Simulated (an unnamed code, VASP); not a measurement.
**BAs in VASP and in the unnamed code**

Contents of INCAR:

```
  PREC = Accurate
  ENCUT = 420
  EDIFF = 1E-6
  ISMEAR = 0
  SIGMA = 0.05
  LREAL = F
  LASPH = T
  NELM = 120
  ALGO = Normal
  ISIF = 2
  LWAVE = F
  LCHARG = F
  LDIPOL = T
  IDIPOL = 3
  DIPOL = 0.5 0.5 0.365
  GGA = PE
  IVDW = 12
  NBANDS = 16
  GGA_COMPAT = F
  NELMDL = -8
```

Contents of KPOINTS:

```
Automatic mesh
0
Gamma
  9 9 1
```

Contents of POSCAR:

```
BAs
1.0
    3.3752581598      0.0000000000      0.0000000000
   -1.6876290799      2.9230593107      0.0000000000
    0.0000000000      0.0000000000     17.5000000000
B As
2 2
Direct
    0.3333333333      0.6666666667      0.2571428571
    0.3333333333      0.6666666667      0.4731428571
    0.6666666667      0.3333333333      0.2571428571
    0.6666666667      0.3333333333      0.4731428571
```

Input for the unnamed code:

```yaml
crystal:
  lattice:
    - [3.3752581874, 0.0, 0.0]
    - [-1.6876290937, 2.9230593346, 0.0]
    - [0.0, 0.0, 17.5]
  atoms:
    - { symbol: B, position: [0.3333333333, 0.6666666667, 0.2571428571] }
    - { symbol: As, position: [0.6666666667, 0.3333333333, 0.2571428571] }
    - { symbol: B, position: [0.3333333333, 0.6666666667, 0.4731428571] }
    - { symbol: As, position: [0.6666666667, 0.3333333333, 0.4731428571] }
basis:
  ecutwfc: 420
kpoints:
  mp_grid: { grid: [9, 9, 1] }
hamiltonian:
  xc: pbe
  dispersion: d3bj
scf:
  occupations: { method: gaussian, width: 0.05 }
output:
  forces: true
  eigenvalues: true
efield:
  axis: 3
  dipole_correction: true
  ramp_width: 0.04
```

Alike in both runs: task single point; functional PBE; dispersion D3(BJ); k mesh 9 × 9 × 1; occupations gaussian, width 0.05 eV; no spin polarisation.

|  | VASP | unnamed code |
| --- | --- | --- |
| version | VASP 6.6.1 | unnamed code |
| potentials or method | VASP PAW PBE potentials, release 64 (B, As), cutoff 420 eV | scalar-relativistic, plane waves, PAW |
| valence electrons in the cell | 16 | 36 |

|  | VASP | unnamed code | unnamed code less VASP |
| --- | --- | --- | --- |
| gap on the k mesh at the Fermi level (eV) | 0.27 | 0.26 | -0.012 |
| least direct gap on the mesh (eV) | 0.27 | 0.26 | -0.012 |
| rms of the force components (eV/Å) | 0.042 | 0.042 | -0.0003 |

VASP's potentials hold 16 valence electrons a cell and the unnamed code's 36, so a difference there can come from the potentials and not from the codes.

How long it took:

- unnamed code: 3.4 s of wall time on 1 thread of an Arm Neoverse V2, started by `dft run input.yaml --threads 1 --pin off --max-ram 3072MiB --backend cpu --events-out ev --progress --plain --runs-dir out`.

Each run was timed once on a host shared with other jobs, which can slow it. A time includes anything else that the run computed. The unnamed code was a development build.
